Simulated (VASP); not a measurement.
A run of VASP 6.6.1:

File INCAR:

```
SYSTEM = NbAl4F3
PREC = Accurate
ENCUT = 520
EDIFF = 1E-7
ISMEAR = 0
SIGMA = 0.2
LREAL = .FALSE.
LASPH = .TRUE.
NELM = 60
ALGO = Normal
ISIF = 2
LWAVE = .FALSE.
LCHARG = .TRUE.
GGA = PE
LELF = .TRUE.
LVHAR = .TRUE.
NBANDS = 33
```

Contents of KPOINTS:

```
regular mesh
0
G
  6 6 4
  0 0 0
```

POSCAR

```
NbAl4F3
1.0
    2.8307623988     -4.0903831013     -0.0338913420
    2.8441119447      4.0996151833      0.0096273008
   -0.9081071673      0.0293959921      5.7995117179
Al Nb F
4 1 3
Direct
    0.8513445967      0.3508603315      0.3227840038
    0.3517964786      0.8509164175      0.3255832850
    0.3196467449      0.3220485633      0.1047557970
    0.9015729490      0.8999074146      0.6360827372
    0.8252193920      0.8267256064      0.1749369006
    0.2155657689      0.2166197358      0.7895113098
    0.6571023313      0.9521724902      0.8261359097
    0.9565080788      0.6595057806      0.8308974667
```

Potentials or basis: VASP PAW PBE potentials, release 64 (Al, Nb_sv, F).

Command:

```console
$ cat potpaw_PBE.64/Al/POTCAR potpaw_PBE.64/Nb_sv/POTCAR potpaw_PBE.64/F/POTCAR > POTCAR
$ mpirun -np 1 vasp_std > vasp.out
```

Hardware: 1 thread of Intel(R) Xeon(R) Platinum 8488C (Sapphire Rapids), with other jobs on the host.

Q: Estimate the wall time of this run.

A: It took 6.1 min on 1 thread of Intel(R) Xeon(R) Platinum 8488C (Sapphire Rapids) (shared host), peak memory 0.45 GiB. Counts: scf iterations 16, k points 76.
